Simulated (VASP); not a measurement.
# Cr (Fd-3m) in VASP: notebook

The runs below take Cr through single point, with PBE.

Program: VASP 6.6.1. These are calculated values, not measurements. Logs are shortened: lines on timing, memory, paths and dates and some standing lists are left out, and cuts for length are marked.

## Step 1: The cell of the first run

It takes space group Fd-3m (No. 227, cubic). Conventional cell: a = 5.100 Å, b = 5.100 Å, c = 5.100 Å, α = 90.00°, β = 90.00°, γ = 90.00°. Within 2.9 Å of Cr (site symmetry -43m) lie 4 Cr at 2.21 Å.

## Step 2: Single point, PBE

File INCAR:

```
SYSTEM = Cr
PREC = Accurate
ENCUT = 520
EDIFF = 1E-7
ISMEAR = -1
SIGMA = 0.1
LREAL = .FALSE.
LASPH = .TRUE.
NELM = 60
ALGO = Normal
ISIF = 2
LWAVE = .FALSE.
LCHARG = .FALSE.
GGA = PE
NBANDS = 19
```

File KPOINTS:

```
regular mesh
0
G
  6 6 6
  0 0 0
```

File POSCAR:

```
Cr
1.0
    0.0000000000      2.5499081917      2.5499081917
    2.5499081917      0.0000000000      2.5499081917
    2.5499081917      2.5499081917      0.0000000000
Cr
2
Direct
    0.1250000000      0.1250000000      0.1250000000
    0.8750000000      0.8750000000      0.8750000000
```

Potentials or basis: VASP PAW PBE potentials, release 64 (Cr_pv).

The run is started by

```bash
$ cat potpaw_PBE.64/Cr_pv/POTCAR > POTCAR
$ mpirun -np 1 vasp_std > vasp.out
```

OUTCAR:

```text
SYSTEM = Cr
   PREC = Accurate
   ENCUT = 520
   EDIFF = 1E-7
   ISMEAR = -1
   LREAL = .FALSE.
   LASPH = .TRUE.
   NELM = 60
   ISIF = 2
   GGA = PE

 ion  position               nearest neighbor table
   1  0.125  0.125  0.125-   2 2.21   2 2.21   2 2.21   2 2.21
   2  0.875  0.875  0.875-   1 2.21   1 2.21   1 2.21   1 2.21

  LATTYP: Found a face centered cubic cell.
 ALAT       =     5.0998163834

  Lattice vectors:

 A1 = (   0.0000000000,   2.5499081917,   2.5499081917)
 A2 = (   2.5499081917,   0.0000000000,   2.5499081917)
 A3 = (   2.5499081917,   2.5499081917,   0.0000000000)

Analysis of symmetry for initial positions (statically):
=====================================================================
 Subroutine PRICEL returns:
 Original cell was already a primitive cell.

 Routine SETGRP: Setting up the symmetry group for a
 face centered cubic supercell.

 Subroutine GETGRP returns: Found 48 space group operations
 (whereof 12 operations were pure point group operations)
 out of a pool of 48 trial point group operations.

The static configuration has the point symmetry D_3d.
 The point group associated with its full space group is O_h .

Analysis of symmetry for dynamics (positions and initial velocities):
=====================================================================
 Subroutine PRICEL returns:
 Original cell was already a primitive cell.

 Routine SETGRP: Setting up the symmetry group for a
 face centered cubic supercell.

 Subroutine GETGRP returns: Found 48 space group operations
 (whereof 12 operations were pure point group operations)
 out of a pool of 48 trial point group operations.

The dynamic configuration has the point symmetry D_3d.
 The point group associated with its full space group is O_h .

 Subroutine INISYM returns: Found 48 space group operations
 (whereof 12 operations are pure point group operations),
 and found     1 'primitive' translations

----------------------------------------------------------------------------------------

                                     Primitive cell

  volume of cell :      33.1592

  direct lattice vectors                    reciprocal lattice vectors
     0.000000000  2.549908192  2.549908192    -0.196085491  0.196085491  0.196085491
     2.549908192  0.000000000  2.549908192     0.196085491 -0.196085491  0.196085491
     2.549908192  2.549908192  0.000000000     0.196085491  0.196085491 -0.196085491

  length of vectors
     3.606114748  3.606114748  3.606114748     0.339630033  0.339630033  0.339630033

  position of ions in fractional coordinates (direct lattice)
     0.125000000  0.125000000  0.125000000
     0.875000000  0.875000000  0.875000000

  ion indices of the primitive-cell ions
   primitive index   ion index
                 1           1
                 2           2

----------------------------------------------------------------------------------------

 KPOINTS: regular mesh

Automatic generation of k-mesh.
 Grid dimensions read from file:
 generate k-points for:    6    6    6

 Generating k-lattice:

  Cartesian coordinates                     Fractional coordinates (reciprocal lattice)
    -0.032680915  0.032680915  0.032680915     0.166666667  0.000000000  0.000000000
     0.032680915 -0.032680915  0.032680915     0.000000000  0.166666667  0.000000000
     0.032680915  0.032680915 -0.032680915     0.000000000  0.000000000  0.166666667

  Length of vectors
     0.056605006  0.056605006  0.056605006

  Shift w.r.t. Gamma in fractional coordinates (k-lattice)
     0.000000000  0.000000000  0.000000000

 Subroutine IBZKPT returns following result:
 ===========================================

 Found     16 irreducible k-points:

 Following reciprocal coordinates:
            Coordinates               Weight
  0.000000  0.000000  0.000000      1.000000
  0.166667  0.000000  0.000000      8.000000
  0.333333  0.000000  0.000000      8.000000
  0.500000  0.000000  0.000000      4.000000
  0.166667  0.166667  0.000000      6.000000
  0.333333  0.166667  0.000000     24.000000
[... 8 lines left out ...]
 -0.333333  0.333333  0.166667     24.000000
 -0.333333  0.500000  0.166667     12.000000
   k-points           NKPTS =     16   k-points in BZ     NKDIM =     16   number of bands    NBANDS=     19
   number of dos      NEDOS =    301   number of ions     NIONS =      2
   total plane-waves  NPLWV =  21952
   dimension x,y,z NGX =    28 NGY =   28 NGZ =   28
   dimension x,y,z NGXF=    56 NGYF=   56 NGZF=   56
   ions per type =               2
   NGX,Y,Z   is equivalent  to a cutoff of  12.91, 12.91, 12.91 a.u.
   NGXF,Y,Z  is equivalent  to a cutoff of  25.82, 25.82, 25.82 a.u.
 SYSTEM =  Cr
   PREC   = accura    normal or accurate (medium, high low for compatibility)
   ISTART =      0    job   : 0-new  1-cont  2-samecut
   ICHARG =      2    charge: 1-file 2-atom 10-const
   ISPIN  =      1    spin polarized calculation?
   LNONCOLLINEAR =      F non collinear calculations
   LSORBIT =      F    spin-orbit coupling
   LASPH  =      T    aspherical Exc in radial PAW
   ENCUT  =  520.0 eV  38.22 Ry    6.18 a.u.   6.70  6.70  6.70*2*pi/ulx,y,z
   NELM   =     60;   NELMIN=  2; NELMDL= -5     # of ELM steps
   EDIFF  = 0.1E-06   stopping-criterion for ELM
   LREAL  =      F    real-space projection
   EDIFFG = 0.1E-05   stopping-criterion for IOM
   NSW    =      0    number of steps for IOM
   IBRION =     -1    ionic relax: 0-MD 1-quasi-New 2-CG
   NFREE  =      0    steps in history (QN), initial steepest desc. (CG)
   ISIF   =      2    stress and relaxation
   ISYM   =      2    0-nonsym 1-usesym 2-fastsym
   POTIM  = 0.5000    time-step for ionic-motion
   TEBEG  =    0.0;   TEEND  =   0.0 temperature during run
   PSTRESS=    0.0 pullay stress
   NELECT =      24.0000    total number of electrons
   NUPDOWN=      -1.0000    fix difference up-down
   EMIN   =  10.00;   EMAX   =-10.00  energy-range for DOS
   EFERMI =   0.00;   METHOD = LEGACY
   ISMEAR =    -1;   SIGMA  =   0.10  broadening in eV -4-tet -1-fermi 0-gaus
   EFERMI_NEDOS =   21; number of points for ismear=-14 and -15
   IALGO  =     38    algorithm
   IMIX   =      4    mixing-type and parameters
     AMIX     =   0.40;   BMIX     =  1.00
     AMIX_MAG =   1.60;   BMIX_MAG =  1.00
  volume/ion in A,a.u.               =      16.58       111.88
  Fermi-wavevector in a.u.,A,eV,Ry     =   1.469865  2.777642 29.395419  2.160502
  Thomas-Fermi vector in A             =   2.585191
   LORBIT       =      0    0 simple, 1 ext, 2 COOP (PROOUT), +10 PAW based schemes
   GGA     = PE    functional components
   LHFCALC =     F    Hartree Fock is set to
   AEXX    =    0.0000 exact exchange contribution
   IVDW    =     0    specifies the selected vdW correction
   LEPSILON=     F    determine dielectric tensor
   LRPA    =     F    only Hartree local field effects (RPA)
 non-spin polarized calculation
  energy-cutoff  :      520.00
  volume of cell :       33.16
 maximum number of plane-waves:       911
   NGX = 13   NGY = 13   NGZ = 13

 number of electron      24.0000011 magnetization

 Free energy of the ion-electron system (eV)
  ---------------------------------------------------
  ext. energy  EPLUGINS =         0.00000000
  ---------------------------------------------------
  free energy    TOTEN  =       -14.79503060 eV

  energy without entropy =      -14.66400186  energy(sigma->0) =      -14.72951623

 E-fermi :   6.2399     XC(G=0): -11.3100

 val. band max:        6.2331799131   @ k =   0.5000   0.3333   0.0000
 cond. band min:       6.3790826199   @ k =   0.5000   0.3333   0.1667
 fundamental gap:      0.1459027068
 Fermi energy:         6.2398721369

 k-point     1 :       0.0000    0.0000    0.0000
  band No.  band energies     occupation
      1     -36.4059      2.00000
      2     -36.4059      2.00000
      3     -36.4059      2.00000
      4     -35.6103      2.00000
      5     -35.6103      2.00000
      6     -35.6103      2.00000
[... 11 lines left out ...]
     18      14.6114      0.00000
     19      14.6124      0.00000

 k-point     2 :       0.1667    0.0000    0.0000
  band No.  band energies     occupation
      1     -36.4320      2.00000
      2     -36.4320      2.00000
      3     -36.4070      2.00000
      4     -35.6148      2.00000
      5     -35.5838      2.00000
      6     -35.5838      2.00000
[... 11 lines left out ...]
     18      14.6110      0.00000
     19      14.6122      0.00000

 k-point     3 :       0.3333    0.0000    0.0000
  band No.  band energies     occupation
      1     -36.4797      2.00000
      2     -36.4797      2.00000
      3     -36.4112      2.00000
      4     -35.6215      2.00000
      5     -35.5353      2.00000
      6     -35.5353      2.00000
[... 11 lines left out ...]
     18      12.1804      0.00000
     19      14.6124      0.00000

 k-point     4 :       0.5000    0.0000    0.0000
  band No.  band energies     occupation
      1     -36.5018      2.00000
      2     -36.5018      2.00000
      3     -36.4143      2.00000
      4     -35.6237      2.00000
      5     -35.5128      2.00000
      6     -35.5128      2.00000
[... 11 lines left out ...]
     18      10.2463      0.00000
     19      14.6117      0.00000

 k-point     5 :       0.1667    0.1667    0.0000
  band No.  band energies     occupation
      1     -36.4621      2.00000
      2     -36.4621      2.00000
      3     -36.3552      2.00000
      4     -35.6682      2.00000
      5     -35.5537      2.00000
      6     -35.5537      2.00000
[... 11 lines left out ...]
     18      14.6112      0.00000
     19      14.6123      0.00000
[... 158 lines left out ...]
      2     -36.5994      2.00000
      3     -36.0221      2.00000
      4     -36.0221      2.00000
      5     -35.4150      2.00000
      6     -35.4150      2.00000
[... 11 lines left out ...]
     18      10.3197      0.00000
     19      11.8258      0.00000

 k-point    14 :       0.5000    0.3333    0.1667
  band No.  band energies     occupation
      1     -36.5855      2.00000
      2     -36.5407      2.00000
      3     -36.2278      2.00000
      4     -35.8032      2.00000
      5     -35.4751      2.00000
      6     -35.4364      2.00000
[... 11 lines left out ...]
     18      12.2988      0.00000
     19      12.5006      0.00000

 k-point    15 :      -0.3333    0.3333    0.1667
  band No.  band energies     occupation
      1     -36.6102      2.00000
      2     -36.5626      2.00000
      3     -36.1691      2.00000
      4     -35.8611      2.00000
      5     -35.4540      2.00000
      6     -35.4148      2.00000
[... 11 lines left out ...]
     18      10.0842      0.00000
     19      12.5585      0.00000

 k-point    16 :      -0.3333    0.5000    0.1667
  band No.  band energies     occupation
      1     -36.6023      2.00000
      2     -36.6023      2.00000
      3     -36.0171      2.00000
      4     -36.0171      2.00000
      5     -35.4171      2.00000
      6     -35.4171      2.00000
[... 11 lines left out ...]
     18      10.3657      0.00000
     19      11.0372      0.00000

------------------------ aborting loop because EDIFF is reached ----------------------------------------

  FORCE on cell =-STRESS in cart. coord.  units (eV):
  Direction    XX          YY          ZZ          XY          YZ          ZX
  --------------------------------------------------------------------------------------
  -------------------------------------------------------------------------------------
  Total        0.0203499      0.0203499      0.0203499      0.0000000      0.0000000     -0.0000000
  in kB        0.9832625      0.9832625      0.9832625      0.0000000      0.0000000     -0.0000000
  external PRESSURE =       0.9832625 kB  Pullay stress =       0.0000000 kB

 VOLUME and BASIS-vectors are now :
 -----------------------------------------------------------------------------
  energy-cutoff  :      520.00
  volume of cell :       33.16
      direct lattice vectors                 reciprocal lattice vectors
     0.000000000  2.549908192  2.549908192    -0.196085491  0.196085491  0.196085491
     2.549908192  0.000000000  2.549908192     0.196085491 -0.196085491  0.196085491
     2.549908192  2.549908192  0.000000000     0.196085491  0.196085491 -0.196085491

 POSITION                                       TOTAL-FORCE (eV/Angst)
 -----------------------------------------------------------------------------------
      0.63748      0.63748      0.63748        -0.000000      0.000000     -0.000000
      4.46234      4.46234      4.46234         0.000000     -0.000000      0.000000
 -----------------------------------------------------------------------------------
    total drift:                                0.000000     -0.000000     -0.000000

  FREE ENERGIE OF THE ION-ELECTRON SYSTEM (eV)
  ---------------------------------------------------
  free  energy   TOTEN  =       -14.7950305994 eV

  energy  without entropy=      -14.6640018595  energy(sigma->0) =      -14.72951623
```

Run time: 8.2 s. Hardware: 1 thread of Intel Xeon Platinum 8488C (Sapphire Rapids), shared host; peak memory 0.15 GiB.

What came out:

| Property | Result |
| --- | --- |
| Free energy | -14.7950 eV |
| Pressure | 0.1 GPa |
| Band gap on the k mesh | zero (band 12 reaches 6.47 eV, above the bottom of band 13 at 5.99 eV) |

Levels at points of the mesh, in eV from the Fermi level:
| k point | band 10 | band 11 | band 12 | band 13 | band 14 | band 15 |
| --- | --- | --- | --- | --- | --- | --- |
| (0.00, 0.00, 0.00) | -1.04 | -1.04 | -1.04 | 1.08 | 1.08 | 1.08 |
| (0.50, 0.00, 0.00) | -1.41 | -1.06 | -1.06 | -0.02 | 1.82 | 1.82 |
| (0.50, 0.50, 0.00) | -0.97 | -0.09 | -0.09 | 0.77 | 0.77 | 2.99 |

Caveat: the run has no spin polarisation. Spin polarisation is off, so any magnetic state and its effect on volume and gap are missing.

## Step 3: Single point, PBE, collinear spin, antiferromagnetic start

This run uses another cell than the first one, of 19.65 Å³/atom, 1.185 times its volume.

File INCAR:

```
  PREC = Accurate
  ENCUT = 520
  EDIFF = 1E-7
  ISMEAR = -1
  SIGMA = 0.1
  LREAL = F
  LASPH = T
  NELM = 150
  ALGO = Normal
  ISIF = 2
  LWAVE = F
  LCHARG = F
  ISPIN = 2
  MAGMOM = 2.598 -2.598
  LORBIT = 11
  LMAXMIX = 4
  GGA = PE
  NBANDS = 23
```

File KPOINTS:

```
Automatic mesh
0
Gamma
  5 5 5
```

File POSCAR:

```
Cr
1.0
    0.0000000000      2.6985143257      2.6985143257
    2.6985143257      0.0000000000      2.6985143257
    2.6985143257      2.6985143257      0.0000000000
Cr
2
Direct
    0.1250000000      0.1250000000      0.1250000000
    0.8750000000      0.8750000000      0.8750000000
```

Potentials or basis: VASP PAW PBE potentials, release 64 (Cr_pv).

The run is started by

```bash
$ cat potpaw_PBE.64/Cr_pv/POTCAR > POTCAR
$ mpirun -np 1 vasp_std > vasp.out
```

Run time: 56 s. Hardware: 1 thread of Intel Xeon 6975P-C, shared host; peak memory 0.17 GiB.

The run converged, but its numbers aren't listed here, since they failed a check.

Caveat: the k points lie up to 0.40 Å⁻¹ apart; the mesh shows a gap though the element is a metal.

## Step 4: Single point, PBE, collinear spin, antiferromagnetic start

This run uses another cell than the first one, of 16.53 Å³/atom, 0.997 times its volume.

File INCAR:

```
SYSTEM = Cr
PREC = Accurate
ENCUT = 520
EDIFF = 1E-6
ISMEAR = -1
SIGMA = 0.1
LREAL = .False.
LASPH = .True.
NELM = 150
ALGO = Normal
ISIF = 2
LWAVE = .False.
LCHARG = .False.
ISPIN = 2
MAGMOM = 2.026 -2.026
LORBIT = 11
LMAXMIX = 4
GGA = PE
NBANDS = 23
```

File KPOINTS:

```
regular mesh
0
Gamma
  6 6 6
  0 0 0
```

File POSCAR:

```
Cr
1.0
    0.0000000000      2.5475862057      2.5475862057
    2.5475862057      0.0000000000      2.5475862057
    2.5475862057      2.5475862057      0.0000000000
Cr
2
Direct
    0.1250000000      0.1250000000      0.1250000000
    0.8750000000      0.8750000000      0.8750000000
```

The run is started by

```bash
$ cat potpaw_PBE.64/Cr_pv/POTCAR > POTCAR
$ mpirun -np 1 vasp_std > vasp.out
```

It took 28 s on 1 thread of Intel Xeon 6975P-C, shared host; peak memory 0.17 GiB.

It converged, with:

| Property | Result |
| --- | --- |
| Free energy | -15.0717 eV |
| Pressure | 9.8 GPa |
| Band gap on the k mesh | zero (filled and empty bands overlap) |
| Net moment | 0.00 μB per cell |
| Site moments | Cr +2.25, -2.25 μB |
| Valence electrons inside the program's atomic spheres | Cr 11.12 |

Levels at points of the mesh, in eV from the Fermi level:
Spin up:
| k point | band 10 | band 11 | band 12 | band 13 | band 14 | band 15 |
| --- | --- | --- | --- | --- | --- | --- |
| (0.00, 0.00, 0.00) | -1.28 | -1.28 | -1.28 | 1.43 | 1.43 | 1.43 |
| (0.50, 0.00, 0.00) | -1.64 | -1.20 | -1.20 | -0.15 | 2.11 | 2.11 |
| (0.50, 0.50, 0.00) | -1.12 | -0.31 | -0.15 | 0.14 | 1.90 | 3.38 |
Spin down:
```csv
k point,band 10,band 11,band 12,band 13,band 14,band 15
"(0.00, 0.00, 0.00)",-1.28,-1.28,-1.28,1.43,1.43,1.43
"(0.50, 0.00, 0.00)",-1.64,-1.20,-1.20,-0.15,2.11,2.11
"(0.50, 0.50, 0.00)",-1.12,-0.31,-0.15,0.14,1.90,3.38
```

## Step 5: Single point, PBE, collinear spin, ferromagnetic start

This run uses another cell than the first one, of 16.53 Å³/atom, 0.997 times its volume.

File INCAR:

```
SYSTEM = Cr
PREC     = Accurate       ! precision mode
ENCUT    = 520            ! plane-wave cutoff, eV
EDIFF    = 1E-6           ! SCF threshold, eV
ISMEAR   = -1             ! smearing method
SIGMA    = 0.05           ! smearing width, eV
LREAL    = .False.        ! projectors in reciprocal space
LASPH    = .True.         ! aspherical terms in the spheres
NELM     = 150            ! most SCF steps
ALGO     = Normal         ! electronic algorithm
ISIF     = 2              ! what is computed and relaxed
LWAVE    = .False.        ! write WAVECAR
LCHARG   = .False.        ! write CHGCAR
ISPIN    = 2              ! spin polarisation
MAGMOM   = 1.5 1.5        ! initial moments
LORBIT   = 11             ! projections on sites
LMAXMIX  = 4              ! l up to which the mixer works
GGA      = PE             ! functional
NBANDS   = 23             ! bands
```

File KPOINTS:

```
regular mesh
0
Gamma
  11 11 11
  0 0 0
```

File POSCAR:

```
Cr
1.0
    0.0000000000      2.5475861931      2.5475861931
    2.5475861931      0.0000000000      2.5475861931
    2.5475861931      2.5475861931      0.0000000000
Cr
2
Direct
    0.1250000000      0.1250000000      0.1250000000
    0.8750000000      0.8750000000      0.8750000000
```

The run is started by

```bash
$ cat potpaw_PBE.64/Cr_pv/POTCAR > POTCAR
$ mpirun -np 1 vasp_std > vasp.out
```

It took 75 s on 1 thread of Intel Xeon 6975P-C, shared host; peak memory 0.21 GiB.

Results (log left out):

```yaml
Free_energy: -14.7357 eV
Pressure: 0.2 GPa
Band_gap_on_the_k_mesh: zero (filled and empty bands overlap)
Net_moment: 0.00 μB per cell
Valence_electrons_inside_the_program's_atomic_spheres: Cr 11.13
```

Levels at points of the mesh, in eV from the Fermi level:
Spin up:
| k point | band 8 | band 9 | band 10 | band 11 | band 12 | band 13 | band 14 | band 15 | band 16 | band 17 |
| --- | --- | --- | --- | --- | --- | --- | --- | --- | --- | --- |
| (0.00, 0.00, 0.00) | -1.52 | -1.52 | -1.05 | -1.05 | -1.05 | 1.07 | 1.07 | 1.07 | 3.13 | 3.13 |
Spin down:
```
           k point  band 8  band 9  band 10  band 11  band 12  band 13  band 14  band 15  band 16  band 17
(0.00, 0.00, 0.00)   -1.52   -1.52    -1.05    -1.05    -1.05     1.07     1.07     1.07     3.13     3.13
```

Caveat: the starting moments collapsed, and a magnetic state may lie lower.
